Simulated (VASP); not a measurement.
# Ge in VASP: single point with revPBE+D3(BJ)

Aim: the single point of Ge with revPBE+D3(BJ).

Program: VASP 6.6.1. These are calculated values, not measurements. Logs are shortened: lines on timing, memory, paths and dates and some standing lists are left out, and cuts for length are marked.

## Step 1: The cell of the first run

The cell holds a slab with vacuum, 2 atoms: a = 3.990 Å, b = 3.990 Å, c = 21.660 Å, α = 90.00°, β = 90.00°, γ = 120.00°.

## Step 2: Single point, revPBE+D3(BJ)

Contents of INCAR:

```
SYSTEM = Ge
PREC = Accurate
ENCUT = 410
EDIFF = 1E-6
ISMEAR = 0
SIGMA = 0.04
LREAL = .FALSE.
LASPH = .TRUE.
NELM = 120
ALGO = Normal
ISIF = 2
LWAVE = .FALSE.
LCHARG = .FALSE.
LDIPOL = .TRUE.
IDIPOL = 3
DIPOL = 0.5 0.5 0.630
GGA = RE
IVDW = 12
NBANDS = 21
GGA_COMPAT = .FALSE.
NELMDL = -8
```

Contents of KPOINTS:

```
regular mesh
0
G
  12 12 1
  0 0 0
```

Contents of POSCAR:

```
Ge
1.0
    3.9895695581      0.0000000000      0.0000000000
   -1.9947847791      3.4550685875      0.0000000000
    0.0000000000      0.0000000000     21.6600000000
Ge
2
Direct
    0.0000000000      0.0000000000      0.6122919324
    0.6666666667      0.3333333333      0.6477703878
```

Potentials or basis: VASP PAW PBE potentials, release 64 (Ge_d).

The run is started by

```sh
$ cat potpaw_PBE.64/Ge_d/POTCAR > POTCAR
$ mpirun -np 1 vasp_std > vasp.out
```

OUTCAR:

```text
SYSTEM = Ge
   PREC = Accurate
   ENCUT = 410
   EDIFF = 1E-6
   ISMEAR = 0
   LREAL = .FALSE.
   LASPH = .TRUE.
   NELM = 120
   ISIF = 2
   GGA = RE
   IVDW = 12
   NELMDL = -8
 IVDW          = 12

 ion  position               nearest neighbor table
   1  0.000  0.000  0.612-   2 2.43   2 2.43   2 2.43
   2  0.667  0.333  0.648-   1 2.43   1 2.43   1 2.43

  LATTYP: Found a hexagonal cell.
 ALAT       =     3.9895695581
 C/A-ratio  =     5.4291571270

  Lattice vectors:

 A1 = (   3.9895695581,   0.0000000000,   0.0000000000)
 A2 = (  -1.9947847791,   3.4550685875,   0.0000000000)
 A3 = (   0.0000000000,   0.0000000000,  21.6600000000)

Analysis of symmetry for initial positions (statically):
=====================================================================
 Subroutine PRICEL returns:
 Original cell was already a primitive cell.

 Routine SETGRP: Setting up the symmetry group for a
 hexagonal supercell.

 Subroutine GETGRP returns: Found 12 space group operations
 (whereof  6 operations were pure point group operations)
 out of a pool of 24 trial point group operations.

The static configuration has the point symmetry C_3v.
 The point group associated with its full space group is D_3d.

Analysis of symmetry for dynamics (positions and initial velocities):
=====================================================================
 Subroutine PRICEL returns:
 Original cell was already a primitive cell.

 Routine SETGRP: Setting up the symmetry group for a
 hexagonal supercell.

 Subroutine GETGRP returns: Found 12 space group operations
 (whereof  6 operations were pure point group operations)
 out of a pool of 24 trial point group operations.

The dynamic configuration has the point symmetry C_3v.
 The point group associated with its full space group is D_3d.

 Subroutine INISYM returns: Found 12 space group operations
 (whereof  6 operations are pure point group operations),
 and found     1 'primitive' translations

----------------------------------------------------------------------------------------

                                     Primitive cell

  volume of cell :     298.5666

  direct lattice vectors                    reciprocal lattice vectors
     3.989569558  0.000000000  0.000000000     0.250653607  0.144714927  0.000000000
    -1.994784779  3.455068588  0.000000000     0.000000000  0.289429855  0.000000000
     0.000000000  0.000000000 21.660000000     0.000000000  0.000000000  0.046168052

  length of vectors
     3.989569558  3.989569558 21.660000000     0.289429855  0.289429855  0.046168052

  position of ions in fractional coordinates (direct lattice)
     0.000000000  0.000000000  0.612291932
     0.666666667  0.333333333  0.647770388

  ion indices of the primitive-cell ions
   primitive index   ion index
                 1           1
                 2           2

----------------------------------------------------------------------------------------

 KPOINTS: regular mesh

Automatic generation of k-mesh.
 Grid dimensions read from file:
 generate k-points for:   12   12    1

 Generating k-lattice:

  Cartesian coordinates                     Fractional coordinates (reciprocal lattice)
     0.020887801  0.012059577  0.000000000     0.083333333  0.000000000  0.000000000
     0.000000000  0.024119155  0.000000000     0.000000000  0.083333333  0.000000000
     0.000000000  0.000000000  0.046168052     0.000000000  0.000000000  1.000000000

  Length of vectors
     0.024119155  0.024119155  0.046168052

  Shift w.r.t. Gamma in fractional coordinates (k-lattice)
     0.000000000  0.000000000  0.000000000

 Subroutine IBZKPT returns following result:
 ===========================================

 Found     19 irreducible k-points:

 Following reciprocal coordinates:
            Coordinates               Weight
  0.000000  0.000000  0.000000      1.000000
  0.083333 -0.000000  0.000000      6.000000
  0.166667  0.000000  0.000000      6.000000
  0.250000 -0.000000  0.000000      6.000000
  0.333333 -0.000000  0.000000      6.000000
  0.416667 -0.000000  0.000000      6.000000
[... 11 lines left out ...]
  0.333333  0.250000  0.000000     12.000000
  0.333333  0.333333  0.000000      2.000000
   k-points           NKPTS =     19   k-points in BZ     NKDIM =     19   number of bands    NBANDS=     21
   number of dos      NEDOS =    301   number of ions     NIONS =      2
   total plane-waves  NPLWV = 112896
   dimension x,y,z NGX =    28 NGY =   28 NGZ =  144
   dimension x,y,z NGXF=    56 NGYF=   56 NGZF=  288
   ions per type =               2
   NGX,Y,Z   is equivalent  to a cutoff of  11.67, 11.67, 11.05 a.u.
   NGXF,Y,Z  is equivalent  to a cutoff of  23.34, 23.34, 22.10 a.u.
 SYSTEM =  Ge
   PREC   = accura    normal or accurate (medium, high low for compatibility)
   ISTART =      0    job   : 0-new  1-cont  2-samecut
   ICHARG =      2    charge: 1-file 2-atom 10-const
   ISPIN  =      1    spin polarized calculation?
   LNONCOLLINEAR =      F non collinear calculations
   LSORBIT =      F    spin-orbit coupling
   LASPH  =      T    aspherical Exc in radial PAW
   ENCUT  =  410.0 eV  30.13 Ry    5.49 a.u.   6.59  6.59 35.76*2*pi/ulx,y,z
   NELM   =    120;   NELMIN=  2; NELMDL= -8     # of ELM steps
   EDIFF  = 0.1E-05   stopping-criterion for ELM
   LREAL  =      F    real-space projection
[... 7 lines left out ...]
   TEBEG  =    0.0;   TEEND  =   0.0 temperature during run
   PSTRESS=    0.0 pullay stress
   NELECT =      28.0000    total number of electrons
   NUPDOWN=      -1.0000    fix difference up-down
   EMIN   =  10.00;   EMAX   =-10.00  energy-range for DOS
   EFERMI =   0.00;   METHOD = LEGACY
   ISMEAR =     0;   SIGMA  =   0.04  broadening in eV -4-tet -1-fermi 0-gaus
   EFERMI_NEDOS =   21; number of points for ismear=-14 and -15
   IALGO  =     38    algorithm
   IMIX   =      4    mixing-type and parameters
     AMIX     =   0.40;   BMIX     =  1.00
     AMIX_MAG =   1.60;   BMIX_MAG =  1.00
  volume/ion in A,a.u.               =     149.28      1007.41
  Fermi-wavevector in a.u.,A,eV,Ry     =   0.743784  1.405549  7.526952  0.553215
  Thomas-Fermi vector in A             =   1.838982
   LORBIT       =      0    0 simple, 1 ext, 2 COOP (PROOUT), +10 PAW based schemes
   GGA     = RE    functional components
   LHFCALC =     F    Hartree Fock is set to
   AEXX    =    0.0000 exact exchange contribution
   IVDW    =    12    specifies the selected vdW correction
   LEPSILON=     F    determine dielectric tensor
   LRPA    =     F    only Hartree local field effects (RPA)
 non-spin polarized calculation
 Gauss-broadening in eV      SIGMA  =   0.04
  energy-cutoff  :      410.00
  volume of cell :      298.57
 maximum number of plane-waves:      5711
 NGX is ok and might be reduce to    28

 dipolmoment           0.000000      0.000000      0.000000 electrons x Angstroem

 number of electron      27.9999984 magnetization

 dipolmoment           0.000000      0.000000     -0.000001 electrons x Angstroem

 Free energy of the ion-electron system (eV)
  ---------------------------------------------------
  ext. energy  EPLUGINS =         0.00000000
  ---------------------------------------------------
  free energy    TOTEN  =        -7.59728486 eV

  energy without entropy =       -7.59665798  energy(sigma->0) =       -7.59697142

 E-fermi :  -3.0181     XC(G=0):  -2.1515

 val. band max:       -3.0180552194   @ k =   0.3333   0.3333   0.0000
 cond. band min:      -3.0180516102   @ k =   0.3333   0.3333   0.0000
 fundamental gap:      0.0000036092
 Fermi energy:        -3.0180533826

 k-point     1 :       0.0000    0.0000    0.0000
  band No.  band energies     occupation
      1     -27.3883      2.00000
      2     -27.3883      2.00000
      3     -27.3287      2.00000
      4     -27.3287      2.00000
      5     -27.3177      2.00000
      6     -27.2829      2.00000
[... 13 lines left out ...]
     20       1.3079      0.00000
     21       1.9840      0.00000

 k-point     2 :       0.0833   -0.0000    0.0000
  band No.  band energies     occupation
      1     -27.3911      2.00000
      2     -27.3898      2.00000
      3     -27.3352      2.00000
      4     -27.3252      2.00000
      5     -27.3095      2.00000
      6     -27.2779      2.00000
[... 13 lines left out ...]
     20       1.4052      0.00000
     21       2.0488      0.00000

 k-point     3 :       0.1667    0.0000    0.0000
  band No.  band energies     occupation
      1     -27.3966      2.00000
      2     -27.3928      2.00000
      3     -27.3448      2.00000
      4     -27.3167      2.00000
      5     -27.2985      2.00000
      6     -27.2631      2.00000
[... 13 lines left out ...]
     20       2.1318      0.00000
     21       2.2532      0.00000

 k-point     4 :       0.2500   -0.0000    0.0000
  band No.  band energies     occupation
      1     -27.4000      2.00000
      2     -27.3953      2.00000
      3     -27.3548      2.00000
      4     -27.3065      2.00000
      5     -27.2912      2.00000
      6     -27.2414      2.00000
[... 13 lines left out ...]
     20       2.9932      0.00000
     21       3.1169      0.00000

 k-point     5 :       0.3333   -0.0000    0.0000
  band No.  band energies     occupation
      1     -27.3995      2.00000
      2     -27.3966      2.00000
      3     -27.3649      2.00000
      4     -27.2972      2.00000
      5     -27.2882      2.00000
      6     -27.2185      2.00000
[... 13 lines left out ...]
     20       3.5863      0.00000
     21       3.7663      0.00000
[... 262 lines left out ...]
     20       4.4240      0.00000
     21       4.5918      0.00000

 k-point    17 :       0.2500    0.2500    0.0000
  band No.  band energies     occupation
      1     -27.4087      2.00000
      2     -27.3934      2.00000
      3     -27.3761      2.00000
      4     -27.2900      2.00000
      5     -27.2498      2.00000
      6     -27.2169      2.00000
[... 13 lines left out ...]
     20       3.5001      0.00000
     21       3.7930      0.00000

 k-point    18 :       0.3333    0.2500    0.0000
  band No.  band energies     occupation
      1     -27.4108      2.00000
      2     -27.3899      2.00000
      3     -27.3829      2.00000
      4     -27.2821      2.00000
      5     -27.2440      2.00000
      6     -27.2162      2.00000
[... 13 lines left out ...]
     20       4.2737      0.00000
     21       4.3784      0.00000

 k-point    19 :       0.3333    0.3333    0.0000
  band No.  band energies     occupation
      1     -27.4126      2.00000
      2     -27.3870      2.00000
      3     -27.3870      2.00000
      4     -27.2788      2.00000
      5     -27.2341      2.00000
      6     -27.2160      2.00000
[... 13 lines left out ...]
     20       4.0929      0.00000
     21       4.2855      0.00000

------------------------ aborting loop because EDIFF is reached ----------------------------------------

 vacuum level on the upper side and lower side of the slab       (xc-potential included)        -0.058        -0.055

 Edisp (eV)   -0.62268

 E8    (eV) :    -0.4571

  FORCE on cell =-STRESS in cart. coord.  units (eV):
  Direction    XX          YY          ZZ          XY          YZ          ZX
  --------------------------------------------------------------------------------------
  -------------------------------------------------------------------------------------
  Total       0.21136     0.21136    -0.29819    -0.00000     0.00000     0.00000
  in kB       1.13419     1.13419    -1.60014    -0.00000     0.00000     0.00000
  external pressure =        0.22 kB  Pullay stress =        0.00 kB

 VOLUME and BASIS-vectors are now :
 -----------------------------------------------------------------------------
  energy-cutoff  :      410.00
  volume of cell :      298.57
      direct lattice vectors                 reciprocal lattice vectors
     3.989569558  0.000000000  0.000000000     0.250653607  0.144714927  0.000000000
    -1.994784779  3.455068588  0.000000000     0.000000000  0.289429855  0.000000000
     0.000000000  0.000000000 21.660000000     0.000000000  0.000000000  0.046168052

 POSITION                                       TOTAL-FORCE (eV/Angst)
 -----------------------------------------------------------------------------------
      0.00000      0.00000     13.26224        -0.000000      0.000000      0.236144
      1.99478      1.15169     14.03071         0.000000      0.000000     -0.236144
 -----------------------------------------------------------------------------------
    total drift:                                0.000006     -0.000003      0.000024

  FREE ENERGIE OF THE ION-ELECTRON SYSTEM (eV)
  ---------------------------------------------------
  free  energy   TOTEN  =        -8.2199663746 eV

  energy  without entropy=       -8.2193394938  energy(sigma->0) =       -8.21965293

 vacuum level on the upper side and lower side of the slab         1.260         1.260
```

Run time: 2.1 min. Hardware: 1 thread of Intel Xeon 8481C, shared host; peak memory 0.35 GiB.

What came out:

```yaml
Free_energy: -8.2200 eV
Largest_force: 0.236 eV/Å
Band_gap_on_the_k_mesh: zero (filled and empty bands touch)
Dispersion_energy_per_atom: -0.311 eV
```

Forces in eV/Å, atoms in the order of the input:
```
Ge   0.000  0.000  0.236
Ge   0.000  0.000 -0.236
```

Levels at points of the mesh, in eV from the Fermi level:
```tsv
k point	band 11	band 12	band 13	band 14	band 15	band 16	band 17	band 18
(0.00, 0.00, 0.00)	-11.16	-3.60	-0.13	-0.13	1.13	2.16	4.12	4.13
(0.50, 0.00, 0.00)	-9.06	-7.21	-1.72	-1.18	0.67	2.01	5.41	6.39
```

Caveat: the PAW data sets were made with another functional, which shifts forces and pressure a little.
